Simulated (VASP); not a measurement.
# Sn4P (R3m) in VASP: single point with PBE

Aim: the single point of Sn4P with PBE.

Everything below comes from runs of VASP 6.6.1. Logs are shortened: lines on timing, memory, paths and dates and some standing lists are left out, and cuts for length are marked.

### Step 1. The cell of the first run

Symmetry: R3m, No. 160, trigonal system. Conventional cell: a = 6.465 Å, b = 6.465 Å, c = 15.141 Å, α = 90.00°, β = 90.00°, γ = 120.00°. Sn (site symmetry m) has 1 P at 2.61 Å and 6 Sn at 3.01 to 3.37 Å within 3.4 Å. Within 4.1 Å of Sn (site symmetry 3m) lie 6 Sn at 3.01 to 3.28 Å and 4 P at 3.87 to 4.04 Å. Within 3.4 Å of P (site symmetry 3m) lie 3 Sn at 2.61 Å.

The cell was generated, and may not be a known phase.

### Step 2. Single point, PBE

Contents of INCAR:

```
SYSTEM = Sn4P
  PREC = Accurate
  ENCUT = 500
  EDIFF = 1E-6
  ISMEAR = 0
  SIGMA = 0.2
  LREAL = .FALSE.
  LASPH = .TRUE.
  NELM = 120
  ALGO = Normal
  ISIF = 2
  LWAVE = .FALSE.
  LCHARG = .TRUE.
  GGA = PE
  LELF = .TRUE.
  LVHAR = .TRUE.
  NBANDS = 38
  GGA_COMPAT = .FALSE.
```

Contents of KPOINTS:

```
Automatic mesh
0
G
  3 3 3
  0 0 0
```

Contents of POSCAR:

```
Sn4P
1.0
    3.2326561120      1.8663748765      5.0468413556
   -3.2326561120      1.8663748765      5.0468413556
    0.0000000000     -3.7327497530      5.0468413556
Sn P
4 1
Direct
    0.3131298309      0.8347347845      0.3131298309
    0.3131298309      0.3131298309      0.8347347845
    0.8347347845      0.3131298309      0.3131298309
    0.3353492003      0.3353492003      0.3353492003
    0.6021112634      0.6021112634      0.6021112634
```

Potentials or basis: VASP PAW PBE potentials, release 64 (Sn_d, P).

Run with:

```
cat potpaw_PBE.64/Sn_d/POTCAR potpaw_PBE.64/P/POTCAR > POTCAR
mpirun -np 1 vasp_std > vasp.out
```

OUTCAR:

```text
SYSTEM = Sn4P
   PREC = Accurate
   ENCUT = 500
   EDIFF = 1E-6
   ISMEAR = 0
   LREAL = .FALSE.
   LASPH = .TRUE.
   NELM = 120
   ISIF = 2
   GGA = PE

 ion  position               nearest neighbor table
   1  0.313  0.835  0.313-   5 2.61   4 3.01   3 3.09   2 3.09   4 3.28   3 3.37   2 3.37
   2  0.313  0.313  0.835-   5 2.61   4 3.01   1 3.09   3 3.09   4 3.28   1 3.37   3 3.37
   3  0.835  0.313  0.313-   5 2.61   4 3.01   1 3.09   2 3.09   4 3.28   1 3.37   2 3.37
   4  0.335  0.335  0.335-   1 3.01   3 3.01   2 3.01   1 3.28   3 3.28   2 3.28
   5  0.602  0.602  0.602-   1 2.61   3 2.61   2 2.61

  LATTYP: Found a trigonal (rhomboedric) cell.
 ALAT       =     6.2772628101
 COS(alpha) =     0.4695940508

  Lattice vectors:

 A1 = (   3.2326561120,   1.8663748765,   5.0468413556)
 A2 = (  -3.2326561120,   1.8663748765,   5.0468413556)
 A3 = (   0.0000000000,  -3.7327497530,   5.0468413556)

Analysis of symmetry for initial positions (statically):
=====================================================================
 Subroutine PRICEL returns:
 Original cell was already a primitive cell.

 Routine SETGRP: Setting up the symmetry group for a
 trigonal (rhombohedral) supercell.

 Subroutine GETGRP returns: Found  6 space group operations
 (whereof  6 operations were pure point group operations)
 out of a pool of 12 trial point group operations.

The static configuration has the point symmetry C_3v.

Analysis of symmetry for dynamics (positions and initial velocities):
=====================================================================
 Subroutine PRICEL returns:
 Original cell was already a primitive cell.

 Routine SETGRP: Setting up the symmetry group for a
 trigonal (rhombohedral) supercell.

 Subroutine GETGRP returns: Found  6 space group operations
 (whereof  6 operations were pure point group operations)
 out of a pool of 12 trial point group operations.

The dynamic configuration has the point symmetry C_3v.

 Subroutine INISYM returns: Found  6 space group operations
 (whereof  6 operations are pure point group operations),
 and found     1 'primitive' translations

----------------------------------------------------------------------------------------

                                     Primitive cell

[... 75 lines left out ...]
   ENCUT  =  500.0 eV  36.75 Ry    6.06 a.u.  11.44 11.44 11.44*2*pi/ulx,y,z
   NELM   =    120;   NELMIN=  2; NELMDL= -5     # of ELM steps
   EDIFF  = 0.1E-05   stopping-criterion for ELM
   LREAL  =      F    real-space projection
   EDIFFG = 0.1E-04   stopping-criterion for IOM
   NSW    =      0    number of steps for IOM
   IBRION =     -1    ionic relax: 0-MD 1-quasi-New 2-CG
   NFREE  =      0    steps in history (QN), initial steepest desc. (CG)
   ISIF   =      2    stress and relaxation
   ISYM   =      2    0-nonsym 1-usesym 2-fastsym
   POTIM  = 0.5000    time-step for ionic-motion
   TEBEG  =    0.0;   TEEND  =   0.0 temperature during run
   PSTRESS=    0.0 pullay stress
   NELECT =      61.0000    total number of electrons
   NUPDOWN=      -1.0000    fix difference up-down
   EMIN   =  10.00;   EMAX   =-10.00  energy-range for DOS
   EFERMI =   0.00;   METHOD = LEGACY
   ISMEAR =     0;   SIGMA  =   0.20  broadening in eV -4-tet -1-fermi 0-gaus
   EFERMI_NEDOS =   21; number of points for ismear=-14 and -15
   IALGO  =     38    algorithm
   IMIX   =      4    mixing-type and parameters
     AMIX     =   0.40;   BMIX     =  1.00
     AMIX_MAG =   1.60;   BMIX_MAG =  1.00
  volume/ion in A,a.u.               =      36.54       246.58
  Fermi-wavevector in a.u.,A,eV,Ry     =   1.135730  2.146218 17.549912  1.289882
  Thomas-Fermi vector in A             =   2.272435
   LORBIT       =      0    0 simple, 1 ext, 2 COOP (PROOUT), +10 PAW based schemes
   GGA     = PE    functional components
   LHFCALC =     F    Hartree Fock is set to
   AEXX    =    0.0000 exact exchange contribution
   IVDW    =     0    specifies the selected vdW correction
   LEPSILON=     F    determine dielectric tensor
   LRPA    =     F    only Hartree local field effects (RPA)
 non-spin polarized calculation
 Gauss-broadening in eV      SIGMA  =   0.20
  energy-cutoff  :      500.00
  volume of cell :      182.70
 maximum number of plane-waves:      4681
 NGX is ok and might be reduce to    48

 number of electron      60.9999997 magnetization

 Free energy of the ion-electron system (eV)
  ---------------------------------------------------
  ext. energy  EPLUGINS =         0.00000000
  ---------------------------------------------------
  free energy    TOTEN  =       -19.37365860 eV

  energy without entropy =      -19.33454607  energy(sigma->0) =      -19.35410233

 E-fermi :   3.9020     XC(G=0):  -8.2201

 val. band max:        3.8066293797   @ k =  -0.3333   0.3333   0.0000
 cond. band min:       4.1064017667   @ k =  -0.3333   0.3333   0.0000
 fundamental gap:      0.2997723871
 Fermi energy:         3.9019642272

 k-point     1 :       0.0000    0.0000    0.0000
  band No.  band energies     occupation
      1     -17.5103      2.00000
      2     -17.5003      2.00000
      3     -17.5003      2.00000
      4     -17.4414      2.00000
      5     -17.4414      2.00000
      6     -17.4090      2.00000
[... 235 lines left out ...]
     37       7.7469      0.00000
     38       7.9563      0.00000

------------------------ aborting loop because EDIFF is reached ----------------------------------------

  FORCE on cell =-STRESS in cart. coord.  units (eV):
  Direction    XX          YY          ZZ          XY          YZ          ZX
  --------------------------------------------------------------------------------------
  -------------------------------------------------------------------------------------
  Total       -0.0358116     -0.0358116     -0.2833074      0.0000000      0.0000000      0.0000000
  in kB       -0.3140549     -0.3140549     -2.4845014      0.0000000      0.0000000      0.0000000
  external PRESSURE =      -1.0375370 kB  Pullay stress =       0.0000000 kB

 VOLUME and BASIS-vectors are now :
 -----------------------------------------------------------------------------
  energy-cutoff  :      500.00
  volume of cell :      182.70
      direct lattice vectors                 reciprocal lattice vectors
     3.232656112  1.866374876  5.046841356     0.154671571  0.089299673  0.066047912
    -3.232656112  1.866374876  5.046841356    -0.154671571  0.089299673  0.066047912
     0.000000000 -3.732749753  5.046841356     0.000000000 -0.178599347  0.066047912

 POSITION                                       TOTAL-FORCE (eV/Angst)
 -----------------------------------------------------------------------------------
     -1.68617      0.97351      7.37341        -0.031940      0.018441      0.018539
      0.00000     -1.94702      7.37341         0.000000     -0.036882      0.018539
      1.68617      0.97351      7.37341         0.031940      0.018441      0.018539
      0.00000      0.00000      5.07736         0.000000     -0.000000      0.021371
      0.00000      0.00000      9.11628         0.000000      0.000000     -0.076989
 -----------------------------------------------------------------------------------
    total drift:                                0.000000     -0.000000      0.000234

  FREE ENERGIE OF THE ION-ELECTRON SYSTEM (eV)
  ---------------------------------------------------
  free  energy   TOTEN  =       -19.3736585993 eV

  energy  without entropy=      -19.3345460697  energy(sigma->0) =      -19.35410233
```

Run time: 62 s. Hardware: 1 thread of Intel Xeon 8481C, shared host; peak memory 0.32 GiB.

What came out:

```yaml
Free_energy: -19.3737 eV
Pressure: -0.1 GPa
Largest_force: 0.077 eV/Å
Band_gap_on_the_k_mesh: zero (an odd number of electrons rules out a gap without spin polarisation)
```

Forces in eV/Å, atoms in the order of the input:
```
Sn  -0.032  0.018  0.019
Sn   0.000 -0.037  0.019
Sn   0.032  0.018  0.019
Sn   0.000  0.000  0.021
P    0.000  0.000 -0.077
```

Stress tensor (GPa, compression positive):
```
-0.03  0.00  0.00
 0.00 -0.03  0.00
 0.00  0.00 -0.25
```

Caveat: the k points lie up to 0.40 Å⁻¹ apart, too coarse for converged energies and pressures of a metal; spin-orbit coupling is left out, which moves the levels of the heavy elements.

The gap in the log of VASP goes by the Fermi energy; the results here count the filled bands.